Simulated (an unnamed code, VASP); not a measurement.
# PC2 in VASP and in the unnamed code

```
CELL_PARAMETERS angstrom
3.73217 0.00000 0.00000
0.00000 4.59425 0.00000
0.00000 0.00000 2.84968
ATOMIC_POSITIONS crystal
P 0.00000 0.00000 0.00000
P 0.50000 0.50000 0.50000
C 0.14976 0.40694 0.00000
C 0.85024 0.59306 0.00000
C 0.64976 0.09306 0.50000
C 0.35024 0.90694 0.50000
```

Change from the starting cell: species swapped into the P2Ru type (Pnnm, No. 58).

Alike in both runs: task relaxation of cell and atoms; functional PBE; k mesh 6 × 4 × 6; occupations gaussian, width 0.1 eV; no spin polarisation.

|  | VASP | unnamed code |
| --- | --- | --- |
| version | VASP 6.6.1 | unnamed code |
| potentials or method | VASP PAW PBE potentials, release 64 (P, C) | scalar-relativistic, plane waves, PAW |
| plane-wave cutoff (eV) | 600 | 420 |
| valence electrons in the cell | 26 | 26 |

|  | VASP | unnamed code | unnamed code less VASP |
| --- | --- | --- | --- |
| gap on the k mesh at the Fermi level, each at its own relaxed structure (eV) | none | none | - |
| relaxed volume (Å³/atom) | 8.10 | 8.12 | +0.026 |
| relaxed length of the cell vector where the two differ most in proportion (Å) | 3.739 | 3.744 | +0.0052 |

A gap of «none» marks a metal or a gap that the smearing closes.

The k mesh is coarse, so the values compare programs but aren't converged.

Cost of the runs:

- unnamed code: 12 s of wall time on 1 thread of an Arm Neoverse V2, started by `dft run input.yaml --threads 1 --pin off --max-ram 2560MiB --backend cpu --events-out ev --progress --plain --runs-dir out`.

Each time is that of a single run on a shared host, so it is rough. The unnamed code's time covers its whole relaxation, of 4 steps. The unnamed code was a development build.
